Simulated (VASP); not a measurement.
# PtPb (P6_3/mmc) in VASP: notebook

The runs below take PtPb through single point, with LDA.

Everything below comes from runs of VASP 6.6.1. Logs are shortened: lines on timing, memory, paths and dates and some standing lists are left out, and cuts for length are marked.

**1. The cell of the first run**

It takes space group P6_3/mmc (No. 194, hexagonal). Conventional cell: a = 4.193 Å, b = 4.193 Å, c = 5.382 Å, α = 90.00°, β = 90.00°, γ = 120.00°. Within 3.7 Å of Pt (site symmetry -6m2) lie 6 Pb at 2.77 Å and 6 Pt at 3.62 Å. Pb (site symmetry -3m) has 2 Pb at 2.69 Å and 6 Pt at 2.77 Å within 3.5 Å.

**2. Single point, LDA (20.48 Å³/atom)**

Input file INCAR:

```
SYSTEM = PtPb
  ALGO = Normal
  EDIFF = 1E-6
  ENCUT = 520
  ISIF = 2
  ISMEAR = -1
  LASPH = .TRUE.
  LCHARG = .FALSE.
  LREAL = .FALSE.
  LWAVE = .FALSE.
  NBANDS = 32
  NELM = 60
  PREC = Accurate
  SIGMA = 0.05
```

Input file KPOINTS:

```
k-points
0
G
  10 10 7
  0 0 0
```

Input file POSCAR:

```
PtPb
1.0
    4.1925613952      0.0000000000      0.0000000000
   -2.0962806976      3.6308646751      0.0000000000
    0.0000000000      0.0000000000      5.3822612310
Pt Pb
2 2
Direct
    0.3333333333      0.6666666667      0.2500000000
    0.6666666667      0.3333333333      0.7500000000
    0.0000000000      0.0000000000      0.0000000000
    0.0000000000      0.0000000000      0.5000000000
```

Potentials or basis: VASP PAW LDA potentials, release 64 (Pt, Pb_d).

Started as:

```bash
> cat potpaw_LDA.64/Pt/POTCAR potpaw_LDA.64/Pb_d/POTCAR > POTCAR
> mpirun -np 1 vasp_std > vasp.out
```

OUTCAR:

```text
SYSTEM = PtPb
   EDIFF = 1E-6
   ENCUT = 520
   ISIF = 2
   ISMEAR = -1
   LASPH = .TRUE.
   LREAL = .FALSE.
   NELM = 60
   PREC = Accurate

 ion  position               nearest neighbor table
   1  0.333  0.667  0.250-   3 2.77   4 2.77   3 2.77   4 2.77   3 2.77   4 2.77
   2  0.667  0.333  0.750-   3 2.77   4 2.77   3 2.77   4 2.77   3 2.77   4 2.77
   3  0.000  0.000  0.000-   4 2.69   4 2.69   1 2.77   2 2.77   1 2.77   2 2.77   2 2.77   1 2.77

   4  0.000  0.000  0.500-   3 2.69   3 2.69   1 2.77   2 2.77   1 2.77   2 2.77   2 2.77   1 2.77

  LATTYP: Found a hexagonal cell.
 ALAT       =     4.1925613952
 C/A-ratio  =     1.2837644398

  Lattice vectors:

 A1 = (   4.1925613952,   0.0000000000,   0.0000000000)
 A2 = (  -2.0962806976,   3.6308646751,   0.0000000000)
 A3 = (   0.0000000000,   0.0000000000,   5.3822612310)

Analysis of symmetry for initial positions (statically):
=====================================================================
 Subroutine PRICEL returns:
 Original cell was already a primitive cell.

 Routine SETGRP: Setting up the symmetry group for a
 hexagonal supercell.

 Subroutine GETGRP returns: Found 24 space group operations
 (whereof 12 operations were pure point group operations)
 out of a pool of 24 trial point group operations.

The static configuration has the point symmetry D_3d.
 The point group associated with its full space group is D_6h.

Analysis of symmetry for dynamics (positions and initial velocities):
=====================================================================
 Subroutine PRICEL returns:
 Original cell was already a primitive cell.

 Routine SETGRP: Setting up the symmetry group for a
 hexagonal supercell.

 Subroutine GETGRP returns: Found 24 space group operations
 (whereof 12 operations were pure point group operations)
 out of a pool of 24 trial point group operations.

The dynamic configuration has the point symmetry D_3d.
 The point group associated with its full space group is D_6h.

 Subroutine INISYM returns: Found 24 space group operations
 (whereof 12 operations are pure point group operations),
 and found     1 'primitive' translations

----------------------------------------------------------------------------------------

                                     Primitive cell

  volume of cell :      81.9321

  direct lattice vectors                    reciprocal lattice vectors
     4.192561395  0.000000000  0.000000000     0.238517676  0.137708244  0.000000000
    -2.096280698  3.630864675  0.000000000     0.000000000  0.275416489  0.000000000
     0.000000000  0.000000000  5.382261231     0.000000000  0.000000000  0.185795516

  length of vectors
     4.192561395  4.192561395  5.382261231     0.275416489  0.275416489  0.185795516
[... 84 lines left out ...]
   NELM   =     60;   NELMIN=  2; NELMDL= -5     # of ELM steps
   EDIFF  = 0.1E-05   stopping-criterion for ELM
   LREAL  =      F    real-space projection
   EDIFFG = 0.1E-04   stopping-criterion for IOM
   NSW    =      0    number of steps for IOM
   IBRION =     -1    ionic relax: 0-MD 1-quasi-New 2-CG
   NFREE  =      0    steps in history (QN), initial steepest desc. (CG)
   ISIF   =      2    stress and relaxation
   ISYM   =      2    0-nonsym 1-usesym 2-fastsym
   POTIM  = 0.5000    time-step for ionic-motion
   TEBEG  =    0.0;   TEEND  =   0.0 temperature during run
   PSTRESS=    0.0 pullay stress
   NELECT =      48.0000    total number of electrons
   NUPDOWN=      -1.0000    fix difference up-down
   EMIN   =  10.00;   EMAX   =-10.00  energy-range for DOS
   EFERMI =   0.00;   METHOD = LEGACY
   ISMEAR =    -1;   SIGMA  =   0.05  broadening in eV -4-tet -1-fermi 0-gaus
   EFERMI_NEDOS =   21; number of points for ismear=-14 and -15
   IALGO  =     38    algorithm
   IMIX   =      4    mixing-type and parameters
     AMIX     =   0.40;   BMIX     =  1.00
     AMIX_MAG =   1.60;   BMIX_MAG =  1.00
  volume/ion in A,a.u.               =      20.48       138.23
  Fermi-wavevector in a.u.,A,eV,Ry     =   1.369842  2.588626 25.530886  1.876467
  Thomas-Fermi vector in A             =   2.495681
   LORBIT       =      0    0 simple, 1 ext, 2 COOP (PROOUT), +10 PAW based schemes
   GGA     = CA    functional components
   LHFCALC =     F    Hartree Fock is set to
   AEXX    =    0.0000 exact exchange contribution
   IVDW    =     0    specifies the selected vdW correction
   LEPSILON=     F    determine dielectric tensor
   LRPA    =     F    only Hartree local field effects (RPA)
 non-spin polarized calculation
  energy-cutoff  :      520.00
  volume of cell :       81.93
 maximum number of plane-waves:      2220
 NGX is ok and might be reduce to    32

 number of electron      48.0000008 magnetization

 Free energy of the ion-electron system (eV)
  ---------------------------------------------------
  ext. energy  EPLUGINS =         0.00000000
  ---------------------------------------------------
  free energy    TOTEN  =       -21.47049199 eV

  energy without entropy =      -21.45115539  energy(sigma->0) =      -21.46082369

 E-fermi :   9.3846     XC(G=0): -12.0257

 val. band max:        9.3744879859   @ k =   0.3000   0.1000   0.1429
 cond. band min:       9.4041828306   @ k =   0.4000   0.1000   0.1429
 fundamental gap:      0.0296948447
 Fermi energy:         9.3845812831

 k-point     1 :       0.0000    0.0000    0.0000
  band No.  band energies     occupation
      1      -9.2166      2.00000
      2      -8.3924      2.00000
      3      -8.3924      2.00000
      4      -7.7823      2.00000
      5      -7.7823      2.00000
      6      -7.7366      2.00000
[... 829 lines left out ...]
     31      16.9458      0.00000
     32      19.4211      0.00000

 [... further k-points ...]
[... 5 lines left out ...]
  --------------------------------------------------------------------------------------
  -------------------------------------------------------------------------------------
  Total        1.6913577      1.6913577     16.5441046      0.0000000     -0.0000000      0.0000000
  in kB       33.0743844     33.0743844    323.5188452      0.0000000     -0.0000000      0.0000000
  external PRESSURE =     129.8892047 kB  Pullay stress =       0.0000000 kB

 VOLUME and BASIS-vectors are now :
 -----------------------------------------------------------------------------
  energy-cutoff  :      520.00
  volume of cell :       81.93
      direct lattice vectors                 reciprocal lattice vectors
     4.192561395  0.000000000  0.000000000     0.238517676  0.137708244  0.000000000
    -2.096280698  3.630864675  0.000000000     0.000000000  0.275416489  0.000000000
     0.000000000  0.000000000  5.382261231     0.000000000  0.000000000  0.185795516

 POSITION                                       TOTAL-FORCE (eV/Angst)
 -----------------------------------------------------------------------------------
     -0.00000      2.42058      1.34557         0.000000     -0.000000      0.000000
      2.09628      1.21029      4.03670        -0.000000      0.000000      0.000000
      0.00000      0.00000      0.00000         0.000000      0.000000      0.000000
      0.00000      0.00000      2.69113        -0.000000      0.000000      0.000000
 -----------------------------------------------------------------------------------
    total drift:                                0.000000     -0.000000      0.000000

  FREE ENERGIE OF THE ION-ELECTRON SYSTEM (eV)
  ---------------------------------------------------
  free  energy   TOTEN  =       -21.4704919932 eV

  energy  without entropy=      -21.4511553907  energy(sigma->0) =      -21.46082369
```

Wall time 2.3 min (1 thread of Intel Xeon Platinum 8259CL at 2.50GHz (Skylake/Cascade Lake), shared host); peak memory 0.25 GiB.

What came out:

```yaml
Free_energy: -21.4705 eV
Pressure: 13.0 GPa
Band_gap_on_the_k_mesh: zero (bands 24 and 25 overlap by 3.07 eV)
```

Levels at points of the mesh, in eV from the Fermi level:
```csv
k point,band 21,band 22,band 23,band 24,band 25,band 26,band 27,band 28
"(0.00, 0.00, 0.00)",-2.82,-2.50,-1.47,2.14,3.41,3.41,5.51,5.65
"(0.50, 0.00, 0.00)",-2.17,-1.92,-1.09,-0.93,-0.06,0.70,0.87,5.65
```

Caveat: the stress differs along the axes, from 3 to 32 GPa; spin-orbit coupling is left out, which moves the levels of the heavy elements.

**3. Single point, LDA (21.12 Å³/atom)**

This run uses another cell than the first one, of 21.12 Å³/atom.

Input file INCAR:

```
PREC = Accurate ; ENCUT = 520
EDIFF = 1E-6 ; ISMEAR = -1
SIGMA = 0.05 ; LREAL = F
LASPH = T ; NELM = 60
ALGO = Normal ; ISIF = 2
LWAVE = F ; LCHARG = T
LELF = T ; LVHAR = T
NBANDS = 32
```

Input file KPOINTS:

```
regular mesh
0
Gamma
  10 10 7
```

Input file POSCAR:

```
PtPb
1.0
    4.2357867248      0.0000000000      0.0000000000
   -2.1178933624      3.6682989087      0.0000000000
    0.0000000000      0.0000000000      5.4377523721
Pt Pb
2 2
Direct
    0.3333333333      0.6666666667      0.2500000000
    0.6666666667      0.3333333333      0.7500000000
    0.0000000000      0.0000000000      0.0000000000
    0.0000000000      0.0000000000      0.5000000000
```

Potentials or basis: VASP PAW LDA potentials, release 64 (Pt, Pb_d).

Started as:

```bash
> cat potpaw_LDA.64/Pt/POTCAR potpaw_LDA.64/Pb_d/POTCAR > POTCAR
> mpirun -np 1 vasp_std > vasp.out
```

It took 2.1 min on 1 thread of Intel Xeon Platinum 8259CL at 2.50GHz (Skylake/Cascade Lake), shared host; peak memory 0.25 GiB.

The run converged. Its results:

```
Free energy            : -21.6410 eV
Pressure               : 8.3 GPa
Band gap on the k mesh : zero (bands 24 and 25 overlap by 2.91 eV)
```

Stress tensor (GPa, compression positive):
```
-0.73  0.00  0.00
 0.00 -0.73  0.00
 0.00  0.00 26.25
```

Levels at points of the mesh, in eV from the Fermi level:
| k point | band 21 | band 22 | band 23 | band 24 | band 25 | band 26 | band 27 | band 28 |
| --- | --- | --- | --- | --- | --- | --- | --- | --- |
| (0.00, 0.00, 0.00) | -2.68 | -2.37 | -1.39 | 2.02 | 3.33 | 3.33 | 5.39 | 5.58 |
| (0.50, 0.00, 0.00) | -2.07 | -1.83 | -0.97 | -0.86 | -0.14 | 0.75 | 0.81 | 5.57 |

Caveat: the stress differs along the axes, from -1 to 26 GPa; spin-orbit coupling is left out, which moves the levels of the heavy elements.

**4. Single point, LDA (21.76 Å³/atom)**

This run uses another cell than the first one, of 21.76 Å³/atom.

Input file INCAR:

```
PREC     = Accurate       # precision mode
ENCUT    = 520            # plane-wave cutoff, eV
EDIFF    = 1E-6           # SCF threshold, eV
ISMEAR   = -1             # smearing method
SIGMA    = 0.05           # smearing width, eV
LREAL    = F              # projectors in reciprocal space
LASPH    = T              # aspherical terms in the spheres
NELM     = 100            # most SCF steps
ALGO     = Normal         # electronic algorithm
ISIF     = 2              # what is computed and relaxed
LWAVE    = F              # write WAVECAR
LCHARG   = F              # write CHGCAR
GGA      = CA             # functional
NBANDS   = 32             # bands
```

KPOINTS is that of step 3.

Input file POSCAR:

```
PtPb
1.0
    4.2781474022      0.0000000000      0.0000000000
   -2.1390737011      3.7049843314      0.0000000000
    0.0000000000      0.0000000000      5.4921335034
Pt Pb
2 2
Direct
    0.3333333333      0.6666666667      0.2500000000
    0.6666666667      0.3333333333      0.7500000000
    0.0000000000      0.0000000000      0.0000000000
    0.0000000000      0.0000000000      0.5000000000
```

Potentials or basis: VASP PAW LDA potentials, release 64 (Pt, Pb_d).

Started as:

```bash
> cat potpaw_LDA.64/Pt/POTCAR potpaw_LDA.64/Pb_d/POTCAR > POTCAR
> mpirun -np 1 vasp_std > vasp.out
```

OUTCAR:

```text
PREC = Accurate
   ENCUT = 520
   EDIFF = 1E-6
   ISMEAR = -1
   LREAL = F
   LASPH = T
   NELM = 100
   ISIF = 2
   GGA = CA

 ion  position               nearest neighbor table
   1  0.333  0.667  0.250-   3 2.83   4 2.83   3 2.83   4 2.83   3 2.83   4 2.83
   2  0.667  0.333  0.750-   3 2.83   4 2.83   3 2.83   4 2.83   3 2.83   4 2.83
   3  0.000  0.000  0.000-   4 2.75   4 2.75   1 2.83   2 2.83   1 2.83   2 2.83   2 2.83   1 2.83

   4  0.000  0.000  0.500-   3 2.75   3 2.75   1 2.83   2 2.83   1 2.83   2 2.83   2 2.83   1 2.83

  LATTYP: Found a hexagonal cell.
 ALAT       =     4.2781474022
 C/A-ratio  =     1.2837644399

  Lattice vectors:

 A1 = (   4.2781474022,   0.0000000000,   0.0000000000)
 A2 = (  -2.1390737011,   3.7049843314,   0.0000000000)
 A3 = (   0.0000000000,   0.0000000000,   5.4921335034)

Analysis of symmetry for initial positions (statically):
=====================================================================
 Subroutine PRICEL returns:
 Original cell was already a primitive cell.

[... 169 lines left out ...]
  ext. energy  EPLUGINS =         0.00000000
  ---------------------------------------------------
  free energy    TOTEN  =       -21.74233805 eV

  energy without entropy =      -21.72101464  energy(sigma->0) =      -21.73167635

 E-fermi :   8.4282     XC(G=0): -11.6978

 val. band max:        8.4239567917   @ k =   0.3000   0.2000   0.2857
 cond. band min:       8.4365351780   @ k =   0.2000   0.1000   0.4286
 fundamental gap:      0.0125783864
 Fermi energy:         8.4281930958

 k-point     1 :       0.0000    0.0000    0.0000
  band No.  band energies     occupation
      1      -9.7798      2.00000
      2      -9.0541      2.00000
      3      -9.0541      2.00000
      4      -8.5286      2.00000
      5      -8.5286      2.00000
      6      -8.4831      2.00000
[... 829 lines left out ...]
     31      15.7357      0.00000
     32      18.1698      0.00000

 [... further k-points ...]
[... 5 lines left out ...]
  --------------------------------------------------------------------------------------
  -------------------------------------------------------------------------------------
  Total       -2.2037906     -2.2037906     11.4625997      0.0000000      0.0000000      0.0000000
  in kB      -40.5599773    -40.5599773    210.9650455      0.0000000      0.0000000      0.0000000
  external PRESSURE =      43.2816970 kB  Pullay stress =       0.0000000 kB

 VOLUME and BASIS-vectors are now :
 -----------------------------------------------------------------------------
  energy-cutoff  :      520.00
  volume of cell :       87.05
      direct lattice vectors                 reciprocal lattice vectors
     4.278147402  0.000000000  0.000000000     0.233746037  0.134953337  0.000000000
    -2.139073701  3.704984331  0.000000000     0.000000000  0.269906675  0.000000000
     0.000000000  0.000000000  5.492133503     0.000000000  0.000000000  0.182078604

 POSITION                                       TOTAL-FORCE (eV/Angst)
 -----------------------------------------------------------------------------------
     -0.00000      2.46999      1.37303        -0.000000      0.000000      0.000000
      2.13907      1.23499      4.11910         0.000000     -0.000000      0.000000
      0.00000      0.00000      0.00000        -0.000000      0.000000      0.000000
      0.00000      0.00000      2.74607        -0.000000      0.000000      0.000000
 -----------------------------------------------------------------------------------
    total drift:                               -0.000000      0.000000      0.000000

  FREE ENERGIE OF THE ION-ELECTRON SYSTEM (eV)
  ---------------------------------------------------
  free  energy   TOTEN  =       -21.7423380540 eV

  energy  without entropy=      -21.7210146409  energy(sigma->0) =      -21.73167635
```

stdout:

```text
POSCAR found type information on POSCAR PtPb
 POSCAR found :  2 types and       4 ions
 scaLAPACK will be used
 LDA part: xc-table for (Slater(with rela. corr.)+CA(PZ))
 , standard interpolation
 POSCAR, INCAR and KPOINTS ok, starting setup
 FFT: planning ... GRIDC
 FFT: planning ... GRID_SOFT
 FFT: planning ... GRID
 WAVECAR not read
 entering main loop
```

It took 2.7 min on 1 thread of Intel Xeon Platinum 8259CL at 2.50GHz (Skylake/Cascade Lake), shared host; peak memory 0.25 GiB.

Results:

```
Free energy            : -21.7423 eV
Pressure               : 4.3 GPa
Band gap on the k mesh : zero (bands 24 and 25 overlap by 2.76 eV)
```

Levels at points of the mesh, in eV from the Fermi level:
```tsv
k point	band 22	band 23	band 24	band 25	band 26	band 27
(0.00, 0.00, 0.00)	-2.25	-1.31	1.90	3.25	3.25	5.26
(0.50, 0.00, 0.00)	-1.74	-0.87	-0.80	-0.21	0.75	0.80
```

Caveat: the stress differs along the axes, from -4 to 21 GPa; spin-orbit coupling is left out, which moves the levels of the heavy elements.

**5. Summary**

```csv
cell,gap on the mesh (eV),pressure (GPa)
"a = 4.193, b = 4.193, c = 5.382 Å, angles 90.0, 90.0, 120.0°, 4 atoms",none,13.0
"a = 4.236, b = 4.236, c = 5.438 Å, angles 90.0, 90.0, 120.0°, 4 atoms",none,8.3
"a = 4.278, b = 4.278, c = 5.492 Å, angles 90.0, 90.0, 120.0°, 4 atoms",none,4.3
```

Alike in all rows: task single point; level LDA; potentials or basis VASP PAW LDA potentials, release 64 (Pt, Pb_d); no spin polarisation; k mesh 10 × 10 × 7; cutoff (eV) 520; smearing fermi-dirac 0.05 eV.

Caveats: spin-orbit coupling is left out, which moves the levels of the heavy elements; the stress differs along the axes, from 3 to 32 GPa (at least some runs); the stress differs along the axes, from -1 to 26 GPa (at least some runs); the stress differs along the axes, from -4 to 21 GPa (at least some runs).

Absolute energies hang on the potentials; compare differences alone.

The gap in the log of VASP goes by the Fermi energy; the results here count the filled bands.